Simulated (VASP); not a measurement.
# Zr2Si (F-43m) in VASP: notebook

Runs on Zr2Si. Level: PBE. Tasks: single point, relaxation of cell and atoms.

Everything below comes from runs of VASP 6.6.1. Logs are shortened: lines on timing, memory, paths and dates and some standing lists are left out, and cuts for length are marked.

## Step 1: The cell of the first run

The structure is cubic, space group F-43m (No. 216). Conventional cell: a = 6.525 Å, b = 6.525 Å, c = 6.525 Å, α = 90.00°, β = 90.00°, γ = 90.00°. Zr (site symmetry -43m) has 4 Zr at 2.83 Å and 4 Si at 2.83 Å within 3.7 Å. Within 3.7 Å of Zr (site symmetry -43m) lie 4 Zr at 2.83 Å and 6 Si at 3.26 Å. Si (site symmetry -43m) has 10 Zr at 2.83 to 3.26 Å within 3.7 Å.

The cell was generated, and may not be a known phase.

## Step 2: Single point, PBE, collinear spin

INCAR

```
PREC = Accurate
ENCUT = 520
EDIFF = 1E-6
ISMEAR = 0
SIGMA = 0.1
LREAL = False
LASPH = True
NELM = 150
ALGO = Normal
ISIF = 2
LWAVE = False
LCHARG = True
ISPIN = 2
MAGMOM = 1 1 0
LORBIT = 11
LMAXMIX = 4
GGA = PE
LELF = True
LVHAR = True
NBANDS = 25
```

KPOINTS

```
Automatic mesh
0
Gamma
  4 4 4
```

POSCAR

```
Zr2Si
1.0
    0.0000000000      3.2624507236      3.2624507236
    3.2624507236      0.0000000000      3.2624507236
    3.2624507236      3.2624507236      0.0000000000
Zr Si
2 1
Direct
    0.0000000000      0.0000000000      0.0000000000
    0.2500000000      0.2500000000      0.2500000000
    0.7500000000      0.7500000000      0.7500000000
```

Potentials or basis: VASP PAW PBE potentials, release 64 (Zr_sv, Si).

On the command line:

```
$ cat potpaw_PBE.64/Zr_sv/POTCAR potpaw_PBE.64/Si/POTCAR > POTCAR
$ mpirun -np 1 vasp_std > vasp.out
```

OUTCAR:

```text
PREC = Accurate
   ENCUT = 520
   EDIFF = 1E-6
   ISMEAR = 0
   LREAL = False
   LASPH = True
   NELM = 150
   ISIF = 2
   ISPIN = 2
   LORBIT = 11
   GGA = PE

 ion  position               nearest neighbor table
   1  0.000  0.000  0.000-   3 2.83   3 2.83   3 2.83   2 2.83   3 2.83   2 2.83   2 2.83   2 2.83

   2  0.250  0.250  0.250-   1 2.83   1 2.83   1 2.83   1 2.83   3 3.26   3 3.26   3 3.26   3 3.26
                             3 3.26   3 3.26
   3  0.750  0.750  0.750-   1 2.83   1 2.83   1 2.83   1 2.83   2 3.26   2 3.26   2 3.26   2 3.26
                             2 3.26   2 3.26

  LATTYP: Found a face centered cubic cell.
 ALAT       =     6.5249014472

  Lattice vectors:

 A1 = (   0.0000000000,   3.2624507236,   3.2624507236)
 A2 = (   3.2624507236,   0.0000000000,   3.2624507236)
 A3 = (   3.2624507236,   3.2624507236,   0.0000000000)

Analysis of symmetry for initial positions (statically):
=====================================================================
 Subroutine PRICEL returns:
 Original cell was already a primitive cell.

 Routine SETGRP: Setting up the symmetry group for a
 face centered cubic supercell.

 Subroutine GETGRP returns: Found 24 space group operations
 (whereof 24 operations were pure point group operations)
 out of a pool of 48 trial point group operations.

The static configuration has the point symmetry T_d .

Analysis of symmetry for dynamics (positions and initial velocities):
=====================================================================
 Subroutine PRICEL returns:
 Original cell was already a primitive cell.

 Routine SETGRP: Setting up the symmetry group for a
 face centered cubic supercell.

 Subroutine GETGRP returns: Found 24 space group operations
 (whereof 24 operations were pure point group operations)
 out of a pool of 48 trial point group operations.

The dynamic configuration has the point symmetry T_d .

Analysis of structural, dynamic, and magnetic symmetry:
=====================================================================
 Subroutine PRICEL returns:
 Original cell was already a primitive cell.

 Routine SETGRP: Setting up the symmetry group for a
 face centered cubic supercell.

 Subroutine GETGRP returns: Found 24 space group operations
 (whereof 24 operations were pure point group operations)
 out of a pool of 48 trial point group operations.

The overall configuration has the point symmetry T_d .

 Subroutine INISYM returns: Found 24 space group operations
 (whereof 24 operations are pure point group operations),
 and found     1 'primitive' translations

----------------------------------------------------------------------------------------

                                     Primitive cell

  volume of cell :      69.4483

  direct lattice vectors                    reciprocal lattice vectors
     0.000000000  3.262450724  3.262450724    -0.153259020  0.153259020  0.153259020
     3.262450724  0.000000000  3.262450724     0.153259020 -0.153259020  0.153259020
     3.262450724  3.262450724  0.000000000     0.153259020  0.153259020 -0.153259020

  length of vectors
     4.613802060  4.613802060  4.613802060     0.265452409  0.265452409  0.265452409

  position of ions in fractional coordinates (direct lattice)
     0.000000000  0.000000000  0.000000000
     0.250000000  0.250000000  0.250000000
     0.750000000  0.750000000  0.750000000

  ion indices of the primitive-cell ions
   primitive index   ion index
                 1           1
                 2           2
                 3           3

----------------------------------------------------------------------------------------

 KPOINTS: Automatic mesh

Automatic generation of k-mesh.
 Grid dimensions read from file:
 generate k-points for:    4    4    4

 Generating k-lattice:

  Cartesian coordinates                     Fractional coordinates (reciprocal lattice)
    -0.038314755  0.038314755  0.038314755     0.250000000  0.000000000  0.000000000
     0.038314755 -0.038314755  0.038314755     0.000000000  0.250000000  0.000000000
     0.038314755  0.038314755 -0.038314755     0.000000000  0.000000000  0.250000000

  Length of vectors
     0.066363102  0.066363102  0.066363102

  Shift w.r.t. Gamma in fractional coordinates (k-lattice)
     0.000000000  0.000000000  0.000000000

 Subroutine IBZKPT returns following result:
 ===========================================

 Found      8 irreducible k-points:

 Following reciprocal coordinates:
            Coordinates               Weight
  0.000000  0.000000  0.000000      1.000000
  0.250000  0.000000  0.000000      8.000000
  0.500000  0.000000  0.000000      4.000000
  0.250000  0.250000  0.000000      6.000000
  0.500000  0.250000  0.000000     24.000000
 -0.250000  0.250000  0.000000     12.000000
  0.500000  0.500000  0.000000      3.000000
 -0.250000  0.500000  0.250000      6.000000
   k-points           NKPTS =      8   k-points in BZ     NKDIM =      8   number of bands    NBANDS=     25
   number of dos      NEDOS =    301   number of ions     NIONS =      3
   total plane-waves  NPLWV =  46656
   dimension x,y,z NGX =    36 NGY =   36 NGZ =   36
   dimension x,y,z NGXF=    72 NGYF=   72 NGZF=   72
   ions per type =               2   1
   NGX,Y,Z   is equivalent  to a cutoff of  12.97, 12.97, 12.97 a.u.
   NGXF,Y,Z  is equivalent  to a cutoff of  25.94, 25.94, 25.94 a.u.
 SYSTEM =  unknown system
   PREC   = accura    normal or accurate (medium, high low for compatibility)
   ISTART =      0    job   : 0-new  1-cont  2-samecut
   ICHARG =      2    charge: 1-file 2-atom 10-const
   ISPIN  =      2    spin polarized calculation?
   LNONCOLLINEAR =      F non collinear calculations
   LSORBIT =      F    spin-orbit coupling
   LASPH  =      T    aspherical Exc in radial PAW
   ENCUT  =  520.0 eV  38.22 Ry    6.18 a.u.   8.58  8.58  8.58*2*pi/ulx,y,z
   NELM   =    150;   NELMIN=  2; NELMDL= -5     # of ELM steps
   EDIFF  = 0.1E-05   stopping-criterion for ELM
   LREAL  =      F    real-space projection
[... 7 lines left out ...]
   TEBEG  =    0.0;   TEEND  =   0.0 temperature during run
   PSTRESS=    0.0 pullay stress
   NELECT =      28.0000    total number of electrons
   NUPDOWN=      -1.0000    fix difference up-down
   EMIN   =  10.00;   EMAX   =-10.00  energy-range for DOS
   EFERMI =   0.00;   METHOD = LEGACY
   ISMEAR =     0;   SIGMA  =   0.10  broadening in eV -4-tet -1-fermi 0-gaus
   EFERMI_NEDOS =   21; number of points for ismear=-14 and -15
   IALGO  =     38    algorithm
   IMIX   =      4    mixing-type and parameters
     AMIX     =   0.40;   BMIX     =  1.00
     AMIX_MAG =   1.60;   BMIX_MAG =  1.00
  volume/ion in A,a.u.               =      23.15       156.22
  Fermi-wavevector in a.u.,A,eV,Ry     =   1.209410  2.285453 19.900868  1.462673
  Thomas-Fermi vector in A             =   2.344988
   LORBIT       =     11    0 simple, 1 ext, 2 COOP (PROOUT), +10 PAW based schemes
   GGA     = PE    functional components
   LHFCALC =     F    Hartree Fock is set to
   AEXX    =    0.0000 exact exchange contribution
   IVDW    =     0    specifies the selected vdW correction
   LEPSILON=     F    determine dielectric tensor
   LRPA    =     F    only Hartree local field effects (RPA)
 spin polarized calculation
 Gauss-broadening in eV      SIGMA  =   0.10
  energy-cutoff  :      520.00
  volume of cell :       69.45
 maximum number of plane-waves:      1893
 NGX is ok and might be reduce to    36
   NGX = 17   NGY = 17   NGZ = 17

 number of electron      28.0000001 magnetization       3.1825045

 Free energy of the ion-electron system (eV)
  ---------------------------------------------------
  ext. energy  EPLUGINS =         0.00000000
  ---------------------------------------------------
  free energy    TOTEN  =       -20.63445666 eV

  energy without entropy =      -20.61783945  energy(sigma->0) =      -20.62614805

 E-fermi :   7.5209     XC(G=0): -10.2785

 val. band max:        7.4885641380   @ k =   0.0000   0.0000   0.0000
 cond. band min:       7.6471947642   @ k =   0.2500   0.0000   0.0000
 fundamental gap:      0.1586306263
 Fermi energy:         7.5209135243

 spin component 1

 k-point     1 :       0.0000    0.0000    0.0000
  band No.  band energies     occupation
      1     -41.6843      1.00000
      2     -41.0926      1.00000
      3     -20.0092      1.00000
      4     -20.0092      1.00000
      5     -20.0092      1.00000
      6     -19.1504      1.00000
[... 17 lines left out ...]
     24      15.7019      0.00000
     25      16.5395      0.00000
[... 172 lines left out ...]
      2     -41.1713      1.00000
      3     -20.1837      1.00000
      4     -20.1834      1.00000
      5     -19.7794      1.00000
      6     -19.3903      1.00000
[... 17 lines left out ...]
     24      14.8106      0.00000
     25      14.9862      0.00000
 Fermi energy:         7.5209135243

 spin component 2

 k-point     1 :       0.0000    0.0000    0.0000
  band No.  band energies     occupation
      1     -40.9852      1.00000
      2     -40.5118      1.00000
      3     -19.1788      1.00000
      4     -19.1788      1.00000
      5     -19.1788      1.00000
      6     -18.4553      1.00000
[... 17 lines left out ...]
     24      16.5199      0.00000
     25      17.2466      0.00000
[... 173 lines left out ...]
      3     -19.3579      1.00000
      4     -19.3561      1.00000
      5     -18.9322      1.00000
      6     -18.7129      1.00000
[... 17 lines left out ...]
     24      15.3148      0.00000
     25      15.5179      0.00000

------------------------ aborting loop because EDIFF is reached ----------------------------------------

  FORCE on cell =-STRESS in cart. coord.  units (eV):
  Direction    XX          YY          ZZ          XY          YZ          ZX
  --------------------------------------------------------------------------------------
  -------------------------------------------------------------------------------------
  Total        1.5213484      1.5213484      1.5213484      0.0000000      0.0000000      0.0000000
  in kB       35.0975984     35.0975984     35.0975984      0.0000000      0.0000000      0.0000000
  external PRESSURE =      35.0975984 kB  Pullay stress =       0.0000000 kB

 VOLUME and BASIS-vectors are now :
 -----------------------------------------------------------------------------
  energy-cutoff  :      520.00
  volume of cell :       69.45
      direct lattice vectors                 reciprocal lattice vectors
     0.000000000  3.262450724  3.262450724    -0.153259020  0.153259020  0.153259020
     3.262450724  0.000000000  3.262450724     0.153259020 -0.153259020  0.153259020
     3.262450724  3.262450724  0.000000000     0.153259020  0.153259020 -0.153259020

 POSITION                                       TOTAL-FORCE (eV/Angst)
 -----------------------------------------------------------------------------------
      0.00000      0.00000      0.00000        -0.000000     -0.000000     -0.000000
      1.63123      1.63123      1.63123         0.000000      0.000000      0.000000
      4.89368      4.89368      4.89368         0.000000     -0.000000     -0.000000
 -----------------------------------------------------------------------------------
    total drift:                                0.000000      0.000000      0.000000

  FREE ENERGIE OF THE ION-ELECTRON SYSTEM (eV)
  ---------------------------------------------------
  free  energy   TOTEN  =       -20.6344566588 eV

  energy  without entropy=      -20.6178394460  energy(sigma->0) =      -20.62614805

 total charge

# of ion       s       p       d       tot
------------------------------------------
    1        2.222   5.960   1.885  10.067
    2        2.216   5.929   1.797   9.942
    3        0.758   0.841   0.000   1.598
--------------------------------------------------
tot          5.195  12.730   3.682  21.607

 magnetization (x)

# of ion       s       p       d       tot
------------------------------------------
    1        0.044   0.051   0.888   0.984
    2        0.067   0.031   1.118   1.216
    3       -0.006  -0.028   0.000  -0.034
--------------------------------------------------
tot          0.105   0.054   2.006   2.165
```

Wall time 3.2 min (1 thread of Intel Xeon 8259CL, shared host); peak memory 0.24 GiB.

Results:

```yaml
Free_energy: -20.6345 eV
Pressure: 3.5 GPa
Net_moment: 3.18 μB per cell
Site_moments: Zr +0.98, +1.22; Si -0.03 μB
Valence_electrons_inside_the_program's_atomic_spheres: Zr 10.07, 9.94; Si 1.60
```

Levels at points of the mesh, in eV from the Fermi level:
Spin up:
```tsv
k point	band 14	band 15	band 16	band 17	band 18	band 19
(0.00, 0.00, 0.00)	-1.65	-0.03	-0.03	-0.03	1.69	4.53
(0.50, 0.00, 0.00)	-0.98	-0.77	1.53	1.53	2.00	2.91
(0.50, 0.50, 0.00)	-1.47	-0.14	-0.14	0.60	1.11	2.38
```
Spin down:
```csv
k point,band 10,band 11,band 12,band 13,band 14,band 15
"(0.00, 0.00, 0.00)",-1.57,-1.57,-1.57,-0.87,-0.87,1.19
"(0.50, 0.00, 0.00)",-3.46,-2.36,-2.36,0.31,0.31,0.68
"(0.50, 0.50, 0.00)",-3.12,-1.10,-1.10,-0.87,-0.26,1.12
```

Caveat: the k points lie up to 0.42 Å⁻¹ apart.

## Step 3: Relaxation of cell and atoms, PBE

This run uses another cell than the first one, of 17.79 Å³/atom.

INCAR

```
PREC     = Accurate       # precision mode
ENCUT    = 600            # plane-wave cutoff, eV
EDIFF    = 1E-6           # SCF threshold, eV
ISMEAR   = 0              # smearing method
SIGMA    = 0.1            # smearing width, eV
LREAL    = F              # projectors in reciprocal space
LASPH    = T              # aspherical terms in the spheres
NELM     = 60             # most SCF steps
ALGO     = Normal         # electronic algorithm
ISIF     = 3              # what is computed and relaxed
LWAVE    = F              # write WAVECAR
LCHARG   = F              # write CHGCAR
GGA      = PE             # functional
IBRION   = 2              # ionic algorithm
NSW      = 90             # ionic steps
EDIFFG   = -0.04          # ionic threshold
```

KPOINTS

```
Automatic mesh
0
Gamma
  6 6 6
```

POSCAR

```
Zr2Si
1.0
    0.0000000000      2.9883396400      2.9883396400
    2.9883396400      0.0000000000      2.9883396400
    2.9883396400      2.9883396400      0.0000000000
Zr Si
2 1
Direct
    0.0000000000      0.0000000000      0.0000000000
    0.7500000000      0.7500000000      0.7500000000
    0.2500000000      0.2500000000      0.2500000000
```

Potentials or basis: VASP PAW PBE potentials, release 64 (Zr_sv, Si).

On the command line:

```
$ cat potpaw_PBE.64/Zr_sv/POTCAR potpaw_PBE.64/Si/POTCAR > POTCAR
$ mpirun -np 1 vasp_std > vasp.out
```

Run time: 2.4 min. Hardware: 1 thread of Intel Xeon 8259CL, shared host; peak memory 0.22 GiB.

The run converged. Its results:

* Free energy: -20.5340 eV
* Relaxed volume: 23.14 Å³/atom
* Relaxed cell: a = 4.613 Å, b = 4.613 Å, c = 4.613 Å, α = 60.00°, β = 60.00°, γ = 60.00°
* Space group after relaxing (to 0.1 Å): F-43m (No. 216)
* Energy gained by relaxing: 425.5 meV/atom
* Ionic steps: 4
* Pressure after relaxing: 0.1 GPa
* Band gap on the k mesh: zero (bands 14 and 15 overlap by 0.35 eV)

Step by step:
```csv
step,energy change (eV),largest force (eV/Å),pressure (GPa),volume (Å³)
1,0.0000,0.0000,31.12,53.37
2,-0.7417,0.0000,-9.64,84.77
3,-1.2763,0.0000,-0.28,69.77
4,-1.2765,0.0000,0.07,69.41
```

Final structure:
```
Zr Si
1.0
     0.00000    3.26191    3.26191
     3.26191    0.00000    3.26191
     3.26191    3.26191    0.00000
Zr Si
2 1
Direct
  0.00000 0.00000 0.00000
  0.75000 0.75000 0.75000
  0.25000 0.25000 0.25000
```

Levels at points of the mesh, in eV from the Fermi level:
| k point | band 10 | band 11 | band 12 | band 13 | band 14 | band 15 | band 16 | band 17 | band 18 |
| --- | --- | --- | --- | --- | --- | --- | --- | --- | --- |
| (0.00, 0.00, 0.00) | -1.77 | -1.77 | -1.77 | -1.22 | -1.22 | 0.51 | 0.51 | 0.51 | 2.09 |
| (0.50, 0.00, 0.00) | -3.73 | -2.54 | -2.54 | -0.32 | -0.32 | -0.06 | 2.03 | 2.03 | 2.38 |
| (0.50, 0.50, 0.00) | -3.26 | -1.46 | -1.23 | -1.23 | -0.85 | 0.44 | 0.44 | 0.90 | 1.67 |

Caveat: the volume moved by over 15 % at a fixed basis, so the end points are rough.

The gap in the log of VASP goes by the Fermi energy; the results here count the filled bands.